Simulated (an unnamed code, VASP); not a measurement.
# GeCl2: VASP beside the unnamed code

```
Ge Cl
1.0
     0.00000    3.27619    3.27619
     3.27619    0.00000    3.27619
     3.27619    3.27619    0.00000
Ge Cl
1 2
Direct
  0.00000 0.00000 0.00000
  0.25000 0.25000 0.25000
  0.75000 0.75000 0.75000
```

Alike in both runs: task single point; functional PBE; k mesh 6 × 6 × 6; occupations gaussian, width 0.02 eV; no spin polarisation.

|  | VASP | unnamed code |
| --- | --- | --- |
| version | VASP 6.6.1 | unnamed code |
| potentials or method | VASP PAW PBE potentials, release 64 (Ge_d, Cl) | scalar-relativistic, plane waves, PAW |
| plane-wave cutoff (eV) | 520 | 420 |
| valence electrons in the cell | 28 | 28 |

VASP gave:

- gap on the k mesh at the Fermi level (eV): 2.62
- least direct gap on the mesh (eV): 3.17
- pressure (GPa): 1.3

**Question.** What did the unnamed code give for the same quantities?

**Answer.** gap on the k mesh at the Fermi level (eV): 2.61; least direct gap on the mesh (eV): 3.17; pressure (GPa): 1.4.

Time and hardware:

- unnamed code: 0.58 s of wall time on 1 thread of an AMD EPYC 9R45 (Zen 5), started by `dft run input.yaml --threads 1 --pin off --max-ram 2048MiB --backend cpu --events-out ev --progress --plain --runs-dir out`.

Each run was timed once on a shared host, so it is rough. A time includes anything else that the run computed. The unnamed code was a development build. These times show the scale of the cost.
